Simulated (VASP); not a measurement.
# MnS (R-3m) in VASP: single point with PBE

Aim: the single point of MnS with PBE.

All numbers are computed with VASP 6.6.1; they aren't measurements. Logs are shortened: lines on timing, memory, paths and dates and some standing lists are left out, and cuts for length are marked.

**1. The cell of the first run**

The structure is trigonal, space group R-3m (No. 166). Conventional cell: a = 3.660 Å, b = 3.660 Å, c = 8.913 Å, α = 90.00°, β = 90.00°, γ = 120.00°. Mn (site symmetry -3m) has 6 S at 2.58 Å within 3.4 Å. S (site symmetry -3m) has 6 Mn at 2.58 Å within 3.4 Å.

**2. Single point, PBE, collinear spin, antiferromagnetic start**

The input, INCAR:

```
ALGO = Normal
EDIFF = 1E-6
ENCUT = 500
GGA = PE
GGA_COMPAT = F
ISIF = 2
ISMEAR = 0
ISPIN = 2
LASPH = T
LCHARG = F
LMAXMIX = 4
LORBIT = 11
LREAL = F
LWAVE = F
MAGMOM = -4 4 0 0
NBANDS = 31
NELM = 200
PREC = Accurate
SIGMA = 0.1
```

The input, KPOINTS:

```
k-points
0
Gamma
  6 6 6
```

The input, POSCAR:

```
MnS
1.0
    1.8299960137      1.0565486912      5.9418405555
   -1.8299960137      1.0565486912      5.9418405555
    0.0000000000     -2.1130973823      5.9418405555
Mn S
2 2
Direct
    0.0000000000      0.0000000000      0.0000000000
    0.5000000000      0.5000000000      0.5000000000
    0.7499995500      0.7499995500      0.7499995500
    0.2500004500      0.2500004500      0.2500004500
```

Potentials or basis: VASP PAW PBE potentials, release 64 (Mn_pv, S).

Launch:

```console
$ cat potpaw_PBE.64/Mn_pv/POTCAR potpaw_PBE.64/S/POTCAR > POTCAR
$ mpirun -np 1 vasp_std > vasp.out
```

OUTCAR:

```text
EDIFF = 1E-6
   ENCUT = 500
   GGA = PE
   ISIF = 2
   ISMEAR = 0
   ISPIN = 2
   LASPH = T
   LORBIT = 11
   LREAL = F
   NELM = 200
   PREC = Accurate

 ion  position               nearest neighbor table
   1  0.000  0.000  0.000-   3 2.58   3 2.58   4 2.58   4 2.58   3 2.58   4 2.58
   2  0.500  0.500  0.500-   4 2.58   4 2.58   3 2.58   3 2.58   4 2.58   3 2.58
   3  0.750  0.750  0.750-   1 2.58   1 2.58   1 2.58   2 2.58   2 2.58   2 2.58
   4  0.250  0.250  0.250-   1 2.58   1 2.58   1 2.58   2 2.58   2 2.58   2 2.58

  LATTYP: Found a trigonal (rhomboedric) cell.
 ALAT       =     6.3063975243
 COS(alpha) =     0.8315901081

  Lattice vectors:

 A1 = (   1.8299960137,   1.0565486912,   5.9418405555)
 A2 = (  -1.8299960137,   1.0565486912,   5.9418405555)
 A3 = (   0.0000000000,  -2.1130973823,   5.9418405555)

Analysis of symmetry for initial positions (statically):
=====================================================================
 Subroutine PRICEL returns following result:

  LATTYP: Found a trigonal (rhomboedric) cell.
 ALAT       =     3.6457575131
 COS(alpha) =     0.4960879726
[... 12 lines left out ...]
 Subroutine GETGRP returns: Found 12 space group operations
 (whereof 12 operations were pure point group operations)
 out of a pool of 12 trial point group operations.

The static configuration has the point symmetry D_3d.

Analysis of symmetry for dynamics (positions and initial velocities):
=====================================================================
 Subroutine PRICEL returns following result:

  LATTYP: Found a trigonal (rhomboedric) cell.
 ALAT       =     3.6457575131
 COS(alpha) =     0.4960879726
[... 12 lines left out ...]
 Subroutine GETGRP returns: Found 12 space group operations
 (whereof 12 operations were pure point group operations)
 out of a pool of 12 trial point group operations.

The dynamic configuration has the point symmetry D_3d.

Analysis of structural, dynamic, and magnetic symmetry:
=====================================================================
 Subroutine PRICEL returns following result:

  LATTYP: Found a trigonal (rhomboedric) cell.
 ALAT       =     3.6457575131
 COS(alpha) =     0.4960879726
[... 12 lines left out ...]
 Subroutine GETGRP returns: Found 12 space group operations
 (whereof 12 operations were pure point group operations)
 out of a pool of 12 trial point group operations.

The overall configuration has the point symmetry D_3d.

 Subroutine INISYM returns: Found 12 space group operations
 (whereof 12 operations are pure point group operations),
[... 124 lines left out ...]
   IVDW    =     0    specifies the selected vdW correction
   LEPSILON=     F    determine dielectric tensor
   LRPA    =     F    only Hartree local field effects (RPA)
 spin polarized calculation
 Gauss-broadening in eV      SIGMA  =   0.10
  energy-cutoff  :      500.00
  volume of cell :       68.93
 maximum number of plane-waves:      1771
 NGX is ok and might be reduce to    48

 number of electron      38.0000000 magnetization       0.0000000

 number of electron      38.0000003 magnetization      -0.0000000

 Free energy of the ion-electron system (eV)
  ---------------------------------------------------
  ext. energy  EPLUGINS =         0.00000000
  ---------------------------------------------------
  free energy    TOTEN  =       -28.42863821 eV

  energy without entropy =      -28.42863821  energy(sigma->0) =      -28.42863821

 E-fermi :   6.9124     XC(G=0): -10.7514

 val. band max:        6.5238399844   @ k =   0.5000   0.5000   0.5000
 cond. band min:       7.3078284041   @ k =   0.5000   0.0000  -0.0000
 fundamental gap:      0.7839884197
 Fermi energy:         6.9123702321

 spin component 1

 k-point     1 :       0.0000    0.0000    0.0000
  band No.  band energies     occupation
      1     -43.6448      1.00000
      2     -43.6413      1.00000
      3     -43.6413      1.00000
      4     -39.1657      1.00000
      5     -39.1657      1.00000
      6     -39.1486      1.00000
[... 805 lines left out ...]
     30      15.6539      0.00000
     31      15.8991      0.00000

 [... further k-points ...]

 spin component 2

 k-point     1 :       0.0000    0.0000    0.0000
  band No.  band energies     occupation
      1     -43.6453      1.00000
      2     -43.6420      1.00000
      3     -43.6420      1.00000
      4     -39.1651      1.00000
      5     -39.1651      1.00000
      6     -39.1480      1.00000
[... 805 lines left out ...]
     30      15.6539      0.00000
     31      15.8992      0.00000

 [... further k-points ...]

------------------------ aborting loop because EDIFF is reached ----------------------------------------

  FORCE on cell =-STRESS in cart. coord.  units (eV):
  Direction    XX          YY          ZZ          XY          YZ          ZX
  --------------------------------------------------------------------------------------
  -------------------------------------------------------------------------------------
  Total       -0.5990547     -0.5990547     -0.7335312      0.0000000     -0.0000000      0.0000000
  in kB      -13.9240363    -13.9240363    -17.0497203      0.0000000     -0.0000000      0.0000000
  external PRESSURE =     -14.9659309 kB  Pullay stress =       0.0000000 kB

 VOLUME and BASIS-vectors are now :
 -----------------------------------------------------------------------------
  energy-cutoff  :      500.00
  volume of cell :       68.93
      direct lattice vectors                 reciprocal lattice vectors
     1.829996014  1.056548691  5.941840555     0.273224639  0.157746319  0.056099340
    -1.829996014  1.056548691  5.941840555    -0.273224639  0.157746319  0.056099340
     0.000000000 -2.113097382  5.941840555     0.000000000 -0.315492638  0.056099340

 POSITION                                       TOTAL-FORCE (eV/Angst)
 -----------------------------------------------------------------------------------
      0.00000      0.00000      0.00000         0.000000      0.000000      0.000000
      0.00000      0.00000      8.91276        -0.000000      0.000000      0.000000
      0.00000      0.00000     13.36913         0.000000      0.000000     -0.000000
      0.00000      0.00000      4.45639         0.000000     -0.000000      0.000000
 -----------------------------------------------------------------------------------
    total drift:                                0.000000      0.000000     -0.000000

  FREE ENERGIE OF THE ION-ELECTRON SYSTEM (eV)
  ---------------------------------------------------
  free  energy   TOTEN  =       -28.4286382150 eV

  energy  without entropy=      -28.4286382146  energy(sigma->0) =      -28.42863821

 total charge

# of ion       s       p       d       tot
------------------------------------------
    1        0.213   6.165   4.958  11.336
    2        0.213   6.165   4.958  11.336
    3        1.326   2.415   0.000   3.740
    4        1.326   2.415   0.000   3.740
--------------------------------------------------
tot          3.078  17.159   9.916  30.153

 magnetization (x)

# of ion       s       p       d       tot
------------------------------------------
    1       -0.018  -0.015  -4.139  -4.172
    2        0.018   0.015   4.139   4.172
    3        0.000   0.000   0.000   0.000
    4        0.000   0.000   0.000   0.000
--------------------------------------------------
tot          0.000   0.000   0.000   0.000
```

OSZICAR:

```text
N       E                     dE             d eps       ncg     rms          rms(c)
DAV:   1     0.378505457717E+03    0.37851E+03   -0.20116E+04  4104   0.129E+03
DAV:   2    -0.382502509495E+01   -0.38233E+03   -0.36437E+03  4045   0.382E+02
DAV:   3    -0.299995571513E+02   -0.26175E+02   -0.25699E+02  4684   0.106E+02
DAV:   4    -0.305689410643E+02   -0.56938E+00   -0.56828E+00  4508   0.159E+01
DAV:   5    -0.305793681915E+02   -0.10427E-01   -0.10425E-01  4735   0.236E+00    0.161E+01
DAV:   6    -0.285041030149E+02    0.20753E+01   -0.12791E+01  4287   0.358E+01    0.151E+01
DAV:   7    -0.284266205857E+02    0.77482E-01   -0.22049E+00  4241   0.147E+01    0.894E+00
DAV:   8    -0.284346031640E+02   -0.79826E-02   -0.15033E-01  4959   0.280E+00    0.458E+00
DAV:   9    -0.284261325142E+02    0.84706E-02   -0.26970E-02  4569   0.169E+00    0.423E-01
DAV:  10    -0.284283157824E+02   -0.21833E-02   -0.76737E-03  4410   0.574E-01    0.210E-01
DAV:  11    -0.284285213487E+02   -0.20557E-03   -0.48702E-04  4416   0.142E-01    0.124E-01
DAV:  12    -0.284285905066E+02   -0.69158E-04   -0.20053E-04  4505   0.671E-02    0.101E-01
DAV:  13    -0.284286219235E+02   -0.31417E-04   -0.14844E-05  4423   0.231E-02    0.602E-02
DAV:  14    -0.284286382144E+02   -0.16291E-04   -0.15983E-05  4402   0.261E-02    0.144E-02
DAV:  15    -0.284286382150E+02   -0.55479E-09   -0.14462E-06  3677   0.792E-03
   1 F= -.28428638E+02 E0= -.28428638E+02  d E =-.322767E-09  mag=    -0.0000
```

stdout:

```text
POSCAR found type information on POSCAR MnS
 POSCAR found :  2 types and       4 ions
 scaLAPACK will be used
 LDA part: xc-table for (Slater+PW92), standard interpolation
 POSCAR, INCAR and KPOINTS ok, starting setup
 FFT: planning ... GRIDC
 FFT: planning ... GRID_SOFT
 FFT: planning ... GRID
 WAVECAR not read
 entering main loop
```

It took 4.5 min on 1 thread of Intel Xeon (Emerald Rapids), shared host; peak memory 0.44 GiB.

Results:

| Property | Result |
| --- | --- |
| Free energy | -28.4286 eV |
| Pressure | -1.5 GPa |
| Band gap on the k mesh | 0.78 eV |
| Net moment | 0.00 μB per cell |
| Site moments | Mn -4.17, +4.17; S +0.00 μB |
| Valence electrons inside the program's atomic spheres | Mn 11.34; S 3.74 |

Stress tensor (GPa, compression positive):
```
-1.39  0.00  0.00
 0.00 -1.39  0.00
 0.00  0.00 -1.70
```

Levels at points of the mesh, in eV from the valence-band top:
Spin up:
| k point | band 16 | band 17 | band 18 | band 19 | band 20 | band 21 | band 22 | band 23 |
| --- | --- | --- | --- | --- | --- | --- | --- | --- |
| (0.00, 0.00, 0.00) | -1.39 | -1.34 | -1.24 | -1.24 | 1.25 | 1.25 | 1.38 | 2.79 |
| (0.50, 0.00, 0.00) | -2.32 | -2.07 | -0.71 | -0.62 | 0.78 | 1.75 | 1.93 | 2.16 |
| (0.50, 0.50, 0.00) | -2.32 | -2.15 | -0.97 | -0.47 | 0.82 | 1.84 | 1.92 | 2.00 |
| (0.50, 0.50, 0.50) | -2.52 | -2.15 | 0.00 | 0.00 | 1.17 | 1.17 | 1.21 | 2.27 |
Spin down:
```tsv
k point	band 17	band 18	band 19	band 20	band 21	band 22
(0.00, 0.00, 0.00)	-1.34	-1.24	-1.24	1.25	1.25	1.38
(0.50, 0.00, 0.00)	-2.07	-0.71	-0.62	0.78	1.75	1.93
(0.50, 0.50, 0.00)	-2.15	-0.97	-0.47	0.82	1.84	1.92
(0.50, 0.50, 0.50)	-2.15	0.00	0.00	1.17	1.17	1.21
```

Caveat: the antiferromagnetic order is the one typed at the start, and another may lie lower. A k mesh can miss the band edges.
